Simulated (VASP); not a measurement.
# Mg32S31 (a cell with a defect) in VASP: a series of runs, part 2 of 2

VASP 6.6.1.

## Step 3: Relaxation of the atoms, PBEsol

INCAR reads:

```
  PREC = Accurate
  ENCUT = 450
  EDIFF = 1E-7
  ISMEAR = -1
  SIGMA = 0.05
  LREAL = Auto
  LASPH = T
  NELM = 120
  ALGO = Normal
  ISIF = 2
  LWAVE = F
  LCHARG = F
  GGA = PS
  IBRION = 2
  NSW = 100
  EDIFFG = -0.03
  NELECT = 248.0
  ISYM = -1
  GGA_COMPAT = F
  NELMIN = 4
  KPAR = 1
```

KPOINTS reads:

```
explicit points
1
Reciprocal
  0.25000000   0.25000000   0.25000000 1
```

POSCAR reads:

```
Mg32S31
1.0
   10.3639610000      0.0000000000      0.0000000000
    0.0000000000     10.3639610000      0.0000000000
    0.0000000000      0.0000000000     10.3639610000
S Mg
31 32
Direct
    0.2482380000      0.0003250000      0.9978280000
    0.2473230000      0.9994600000      0.5034590000
    0.2502440000      0.4997240000      0.0022880000
    0.7501320000      0.0018130000      0.0012570000
    0.7484670000      0.0015010000      0.5043220000
    0.7538810000      0.4988180000      0.0002690000
    0.7539810000      0.5029160000      0.5021660000
    0.9991350000      0.2506700000      0.0023370000
    0.0020490000      0.2485750000      0.5000290000
    0.0014180000      0.7508750000      0.9984880000
    0.0047030000      0.7499470000      0.5004180000
    0.4961210000      0.2507710000      0.0009660000
    0.4975240000      0.2500920000      0.4990940000
    0.5001190000      0.7497960000      0.9986680000
    0.5013290000      0.7510580000      0.4972400000
    0.9999950000      0.0012760000      0.2487370000
    0.9998920000      0.9999380000      0.7494160000
    0.9991700000      0.5044810000      0.2507420000
    0.9996370000      0.5015910000      0.7493010000
    0.4980500000      0.0016760000      0.2522550000
    0.5016720000      0.9971150000      0.7521990000
    0.5005440000      0.5017250000      0.2475790000
    0.4987180000      0.5000740000      0.7510480000
    0.2501360000      0.2500690000      0.2463190000
    0.2522560000      0.2521180000      0.7512000000
    0.2488900000      0.7482920000      0.2503080000
    0.2488140000      0.7516400000      0.7483770000
    0.7499090000      0.2522760000      0.2511970000
    0.7498320000      0.2493690000      0.7496350000
    0.7551720000      0.7495260000      0.2473450000
    0.7474910000      0.7508020000      0.7519280000
    0.0027020000      0.0004890000      0.0016340000
    0.0017450000      0.0007970000      0.4971700000
    0.0021350000      0.4994150000      0.0001050000
    0.9993010000      0.5001700000      0.5006370000
    0.5005360000      0.9990200000      0.0018040000
    0.5028570000      0.9990560000      0.5007250000
    0.5011630000      0.4995140000      0.9993760000
    0.5000640000      0.5009880000      0.4993980000
    0.2491480000      0.2465020000      0.0000030000
    0.2477000000      0.2499900000      0.5008990000
    0.2507550000      0.7519260000      0.0019200000
    0.2518300000      0.7516080000      0.4993680000
    0.7495470000      0.2487440000      0.9990490000
    0.7480840000      0.2519260000      0.5000780000
    0.7524830000      0.7500580000      0.9996920000
    0.7491450000      0.7458910000      0.4974960000
    0.2494300000      0.9975560000      0.2542150000
    0.2500230000      0.0035580000      0.7473270000
    0.2481080000      0.5027750000      0.2500590000
    0.2507240000      0.4995790000      0.7528120000
    0.7475630000      0.0014900000      0.2481000000
    0.7529840000      0.0027150000      0.7515100000
    0.7498210000      0.5022760000      0.2491640000
    0.7479000000      0.4990790000      0.7477230000
    0.9998290000      0.2498260000      0.2493530000
    0.0010330000      0.2501920000      0.7491630000
    0.9976530000      0.7501170000      0.2473470000
    0.9990450000      0.7484620000      0.7484450000
    0.5002370000      0.2520680000      0.2507320000
    0.5007620000      0.2504160000      0.7491930000
    0.4996010000      0.7526270000      0.2499960000
    0.4978190000      0.7536220000      0.7490320000
```

Potentials or basis: VASP PAW PBE potentials, release 64 (S, Mg).

The run is started by

```console
$ cat potpaw_PBE.64/S/POTCAR potpaw_PBE.64/Mg/POTCAR > POTCAR
$ mpirun -np 4 vasp_std > vasp.out
```

OUTCAR:

```text
PREC = Accurate
   ENCUT = 450
   EDIFF = 1E-7
   ISMEAR = -1
   LREAL = Auto
   LASPH = T
   NELM = 120
   ISIF = 2
   GGA = PS
   IBRION = 2
   NSW = 100
   EDIFFG = -0.03
   NELECT = 248.0
   ISYM = -1
   NELMIN = 4

 ion  position               nearest neighbor table
   1  0.248  0.000  0.998-  32 2.55  40 2.55  42 2.57  49 2.60  36 2.62  48 2.66
   2  0.247  0.999  0.503-  49 2.53  33 2.55  43 2.57  48 2.58  41 2.60  37 2.65
   3  0.250  0.500  0.002-  50 2.57  34 2.57  51 2.59  38 2.60  42 2.61  40 2.62
   4  0.750  0.002  0.001-  52 2.56  44 2.56  36 2.59  53 2.59  46 2.61  32 2.62
   5  0.748  0.002  0.504-  37 2.55  53 2.56  45 2.60  33 2.63  47 2.65  52 2.66
   6  0.754  0.499  0.000-  34 2.57  54 2.58  44 2.59  46 2.60  55 2.62  38 2.62
[... 48 lines left out ...]
                            50 3.65  37 3.65  39 3.66
  44  0.750  0.249  0.999-   4 2.56  29 2.58   8 2.59   6 2.59  28 2.61  12 2.63  53 3.62  52 3.64
                            61 3.65  36 3.66
  45  0.748  0.252  0.500-  28 2.58  29 2.59   5 2.60  13 2.60   7 2.60   9 2.63  55 3.63  61 3.64
                            39 3.64  60 3.64  37 3.65
  46  0.752  0.750  1.000-  30 2.57  31 2.57  10 2.58   6 2.60   4 2.61  14 2.62  58 3.61  54 3.64
                            59 3.65
  47  0.749  0.746  0.497-   7 2.52  15 2.57  30 2.59  31 2.64  11 2.65   5 2.65  54 3.61  39 3.62
                            35 3.63  55 3.64  62 3.64  58 3.65
  48  0.249  0.998  0.254-  20 2.58   2 2.58  26 2.58  16 2.59  24 2.62   1 2.66  33 3.60  43 3.60
                            62 3.63  42 3.65
[... 548 lines left out ...]

 number of electron     247.9999973 magnetization

------------------------ aborting loop because EDIFF is reached ----------------------------------------
[... 189 lines left out ...]
--------------------------------------- Ionic step       11  -------------------------------------------

 number of electron     247.9999971 magnetization

 Free energy of the ion-electron system (eV)
  ---------------------------------------------------
  ext. energy  EPLUGINS =         0.00000000
  ---------------------------------------------------
  free energy    TOTEN  =      -292.59967745 eV

  energy without entropy =     -292.59967745  energy(sigma->0) =     -292.59967745

 E-fermi :   4.6107     XC(G=0):  -9.7478

 val. band max:        3.4977431803   @ k =   0.2500   0.2500   0.2500
 cond. band min:       5.6884893658   @ k =   0.2500   0.2500   0.2500
 fundamental gap:      2.1907461856
 Fermi energy:         4.6107304406

 k-point     1 :       0.2500    0.2500    0.2500
  band No.  band energies     occupation
      1      -8.9135      2.00000
      2      -8.5817      2.00000
      3      -8.5813      2.00000
      4      -8.4767      2.00000
      5      -8.2366      2.00000
      6      -8.2362      2.00000
[... 128 lines left out ...]
    135       8.2295      0.00000
    136       8.2619      0.00000
 [bands above 136 left out]

------------------------ aborting loop because EDIFF is reached ----------------------------------------

  FORCE on cell =-STRESS in cart. coord.  units (eV):
  Direction    XX          YY          ZZ          XY          YZ          ZX
  --------------------------------------------------------------------------------------
  -------------------------------------------------------------------------------------
  Total      -16.3963317    -16.3827522    -16.3929202     -2.4970295     -2.5111001     -2.5165464
  in kB      -23.5982592    -23.5787150    -23.5933493     -3.5938252     -3.6140761     -3.6219147
  external PRESSURE =     -23.5901078 kB  Pullay stress =       0.0000000 kB
[... 78 lines left out ...]
  FREE ENERGIE OF THE ION-ELECTRON SYSTEM (eV)
  ---------------------------------------------------
  free  energy   TOTEN  =      -292.5996774521 eV

  energy  without entropy=     -292.5996774501  energy(sigma->0) =     -292.59967745

 reached required accuracy - stopping structural energy minimisation
```

CONTCAR:

```text
Mg32S31
   1.00000000000000
    10.3639609999999998    0.0000000000000000    0.0000000000000000
     0.0000000000000000   10.3639609999999998    0.0000000000000000
     0.0000000000000000    0.0000000000000000   10.3639609999999998
  S               Mg
    31    32
Direct
     0.2501709280914180    0.0002434152778270    0.0002442966435521
     0.2501471335756808    0.0003505232218101    0.5002300830181151
     0.2502705905971934    0.5002088003369203    0.0002052500135124
     0.7501710051924898    0.0003085453084354    0.0001879690093283
     0.7501422651499541    0.0004536695160124    0.5001544806178941
     0.7502446433983732    0.5002920787233639    0.9999306390470946
[... 55 lines left out ...]
     0.5006737331971807    0.7514724757284780    0.2491546066355416
     0.5006307052353357    0.7512011425862597    0.7502677525145947

  0.00000000E+00  0.00000000E+00  0.00000000E+00
  0.00000000E+00  0.00000000E+00  0.00000000E+00
  0.00000000E+00  0.00000000E+00  0.00000000E+00
  0.00000000E+00  0.00000000E+00  0.00000000E+00
  0.00000000E+00  0.00000000E+00  0.00000000E+00
  0.00000000E+00  0.00000000E+00  0.00000000E+00
[... 55 lines left out ...]
  0.00000000E+00  0.00000000E+00  0.00000000E+00
  0.00000000E+00  0.00000000E+00  0.00000000E+00
```

It took 18 min on 4 MPI ranks of Intel Xeon Platinum 8259CL at 2.50GHz (Skylake/Cascade Lake), shared host; peak memory 0.35 GiB.

Results:

```
Free energy                  : -292.5997 eV
Energy gained by relaxing    : 21.5 meV/atom
Ionic steps                  : 11
Largest force after relaxing : 0.015 eV/Å
```

Forces on the atoms (eV/Å):
```
S   -0.001  0.003 -0.003
S   -0.002  0.014 -0.001
S   -0.003  0.003 -0.014
S   -0.001  0.002 -0.006
S   -0.001 -0.001 -0.002
S   -0.002  0.002  0.000
S   -0.005  0.001  0.000
S    0.003  0.001  0.001
S    0.007  0.003  0.005
S   -0.005  0.000  0.003
S   -0.003 -0.001  0.009
S   -0.001  0.005  0.002
S    0.002  0.000 -0.001
S   -0.001  0.001 -0.001
S   -0.006 -0.001  0.002
S    0.006  0.001 -0.001
S    0.000  0.000 -0.001
S    0.001  0.000  0.000
S    0.003  0.001 -0.003
S    0.004 -0.001 -0.007
S   -0.001 -0.002 -0.005
S   -0.004 -0.006  0.000
S   -0.002 -0.002  0.002
S    0.006  0.003  0.002
S   -0.002  0.000 -0.003
S   -0.002 -0.001  0.000
S    0.000 -0.004 -0.001
S    0.004 -0.007 -0.001
S    0.001 -0.002 -0.003
S    0.001 -0.007  0.004
S    0.001  0.001  0.003
Mg   0.005  0.004  0.004
Mg   0.000  0.004  0.001
Mg  -0.003  0.003  0.000
Mg  -0.003  0.003 -0.002
Mg  -0.011  0.002 -0.005
Mg  -0.005  0.000 -0.007
Mg  -0.009  0.004  0.002
Mg   0.004  0.000  0.003
Mg   0.001  0.006 -0.001
Mg   0.003 -0.007  0.001
Mg  -0.004  0.002  0.002
Mg  -0.003 -0.002 -0.002
Mg   0.003  0.010  0.001
Mg   0.005  0.005  0.000
Mg  -0.007 -0.005  0.006
Mg  -0.006 -0.004  0.005
Mg   0.004  0.002 -0.002
Mg  -0.005 -0.004 -0.011
Mg   0.004  0.002 -0.003
Mg   0.001 -0.001  0.004
Mg   0.004 -0.004  0.003
Mg  -0.003 -0.001 -0.011
Mg   0.001 -0.004  0.006
Mg   0.003  0.000 -0.003
Mg   0.001 -0.007 -0.002
Mg  -0.002 -0.001  0.004
Mg   0.001  0.001  0.005
Mg   0.002  0.003  0.008
Mg   0.008 -0.009 -0.001
Mg   0.002 -0.003  0.003
Mg   0.004 -0.003  0.003
Mg   0.007  0.000  0.009
```

The path:
```tsv
step	energy change (eV)	largest force (eV/Å)	pressure (GPa)
1	0.0000	1.3517	-2.77
2	-0.8116	0.9315	-2.68
3	-1.2751	0.2707	-2.43
4	-1.2754	0.2748	-2.42
5	-1.3217	0.1633	-2.39
6	-1.3429	0.1017	-2.35
7	-1.3513	0.0570	-2.35
8	-1.3528	0.0646	-2.35
9	-1.3541	0.0313	-2.36
10	-1.3542	0.0503	-2.36
11	-1.3550	0.0149	-2.36
```

Final structure:
```cif
data_structure
_symmetry_space_group_name_H-M 'P 1'
_symmetry_Int_Tables_number 1
_cell_length_a 10.3640
_cell_length_b 10.3640
_cell_length_c 10.3640
_cell_angle_alpha 90.000
_cell_angle_beta 90.000
_cell_angle_gamma 90.000
_cell_volume 1113.21
loop_
_atom_site_label
_atom_site_type_symbol
_atom_site_fract_x
_atom_site_fract_y
_atom_site_fract_z
_atom_site_occupancy
S1 S 0.25017 0.00024 0.00024 1
S2 S 0.25015 0.00035 0.50023 1
S3 S 0.25027 0.50021 0.00021 1
S4 S 0.75017 0.00031 0.00019 1
S5 S 0.75014 0.00045 0.50015 1
S6 S 0.75024 0.50029 0.99993 1
S7 S 0.75019 0.50042 0.49996 1
S8 S 0.00122 0.25147 0.99994 1
S9 S 0.00573 0.25624 0.49991 1
S10 S 0.00168 0.74898 0.99971 1
S11 S 0.00600 0.74474 0.49962 1
S12 S 0.49874 0.25157 0.00003 1
S13 S 0.49420 0.25630 0.50006 1
S14 S 0.49911 0.74916 0.99985 1
S15 S 0.49454 0.74473 0.49983 1
S16 S 0.00108 0.00052 0.25124 1
S17 S 0.00143 0.00040 0.74874 1
S18 S 0.00587 0.50057 0.25580 1
S19 S 0.00574 0.50045 0.74435 1
S20 S 0.49860 0.00074 0.25165 1
S21 S 0.49898 0.00056 0.74906 1
S22 S 0.49449 0.50081 0.25558 1
S23 S 0.49423 0.50062 0.74407 1
S24 S 0.24977 0.25642 0.25603 1
S25 S 0.25004 0.25616 0.74451 1
S26 S 0.25017 0.74494 0.25557 1
S27 S 0.25017 0.74466 0.74407 1
S28 S 0.74979 0.25199 0.25129 1
S29 S 0.74999 0.25180 0.74875 1
S30 S 0.75009 0.74945 0.25099 1
S31 S 0.75014 0.74923 0.74856 1
Mg1 Mg 0.99917 0.00019 0.99995 1
Mg2 Mg 0.99867 0.00022 0.49995 1
Mg3 Mg 0.99883 0.50016 0.99985 1
Mg4 Mg 0.98179 0.50032 0.49996 1
Mg5 Mg 0.50134 0.00033 0.00043 1
Mg6 Mg 0.50173 0.00067 0.50047 1
Mg7 Mg 0.50191 0.50034 0.00002 1
Mg8 Mg 0.51855 0.50067 0.49991 1
Mg9 Mg 0.24996 0.24868 0.00009 1
Mg10 Mg 0.24979 0.23209 0.50011 1
Mg11 Mg 0.25051 0.75173 0.99999 1
Mg12 Mg 0.25048 0.76886 0.49999 1
Mg13 Mg 0.74994 0.24922 0.00001 1
Mg14 Mg 0.74970 0.24890 0.49999 1
Mg15 Mg 0.75051 0.75136 0.99964 1
Mg16 Mg 0.75058 0.75200 0.49967 1
Mg17 Mg 0.24978 0.00039 0.24881 1
Mg18 Mg 0.25031 0.00076 0.75194 1
Mg19 Mg 0.24996 0.50055 0.23180 1
Mg20 Mg 0.25013 0.50062 0.76851 1
Mg21 Mg 0.74980 0.00082 0.24917 1
Mg22 Mg 0.75026 0.00055 0.75131 1
Mg23 Mg 0.74995 0.50080 0.24836 1
Mg24 Mg 0.75009 0.50056 0.75149 1
Mg25 Mg 0.99916 0.25010 0.24937 1
Mg26 Mg 0.99942 0.24984 0.75046 1
Mg27 Mg 0.99947 0.75118 0.24894 1
Mg28 Mg 0.99951 0.75100 0.75015 1
Mg29 Mg 0.50026 0.25033 0.24947 1
Mg30 Mg 0.50059 0.25005 0.75060 1
Mg31 Mg 0.50067 0.75147 0.24915 1
Mg32 Mg 0.50063 0.75120 0.75027 1
```

Caveat: the cell carries a net charge on a neutralising background, which shifts energy and pressure; the cell is charged against a uniform background, so pressure and absolute levels hang on convention; the PAW data sets were made with another functional, which shifts forces and pressure a little.
